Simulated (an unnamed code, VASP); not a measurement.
## GaP: VASP beside the unnamed code

The input INCAR:

```
SYSTEM = GaP
  PREC = Accurate
  ENCUT = 500
  EDIFF = 1E-6
  ISMEAR = 0
  SIGMA = 0.02
  LREAL = .False.
  LASPH = .True.
  NELM = 120
  ALGO = Normal
  ISIF = 2
  LWAVE = .False.
  LCHARG = .False.
  GGA = PE
  NBANDS = 16
  GGA_COMPAT = .False.
```

Contents of KPOINTS:

```
regular mesh
0
Gamma
  12 12 12
  0 0 0
```

File POSCAR:

```
GaP
1.0
    0.0000000000      2.7252472898      2.7252472898
    2.7252472898      0.0000000000      2.7252472898
    2.7252472898      2.7252472898      0.0000000000
Ga P
1 1
Direct
    0.0000000000      0.0000000000      0.0000000000
    0.2500000000      0.2500000000      0.2500000000
```

Input for the unnamed code:

```yaml
crystal:
  lattice:
    - [0.0, 2.7252472898, 2.7252472898]
    - [2.7252472898, 0.0, 2.7252472898]
    - [2.7252472898, 2.7252472898, 0.0]
  atoms:
    - { symbol: Ga, position: [0.0, 0.0, 0.0] }
    - { symbol: P, position: [0.25, 0.25, 0.25] }
basis:
  ecutwfc: 420
kpoints:
  mp_grid: { grid: [12, 12, 12] }
hamiltonian:
  xc: pbe
scf:
  occupations: { method: gaussian, width: 0.02 }
output:
  forces: true
  stress: true
  eigenvalues: true
  write_density: true
  write_potential: true
  elf: true
  volumetric_format: npy
```

Alike in both runs: task single point; functional PBE; k mesh 12 × 12 × 12; occupations gaussian, width 0.02 eV; no spin polarisation.

|  | VASP | unnamed code |
| --- | --- | --- |
| version | VASP 6.6.1 | unnamed code |
| potentials or method | VASP PAW PBE potentials, release 64 (Ga_d, P) | scalar-relativistic, plane waves, PAW |
| plane-wave cutoff (eV) | 500 | 420 |
| valence electrons in the cell | 18 | 18 |

```csv
,VASP,unnamed code,unnamed code less VASP
gap on the k mesh at the Fermi level (eV),1.59,1.59,0.000
least direct gap on the mesh (eV),1.83,1.83,+0.002
pressure (GPa),2.4,2.5,+0.09
```

With one functional, cell and mesh, what is left measures potentials, basis and numerics.

Cost of the runs:

- unnamed code: 4.9 s of wall time on 1 thread of an Intel Xeon at 2.3 GHz, started by `dft run input.yaml --threads 1 --pin off --max-ram 3072MiB --backend cpu --events-out ev --progress --plain --runs-dir out`.

Each run was timed once on a host shared with other jobs, which can slow it. A run may also have computed things that aren't shown. The unnamed code was a development build.
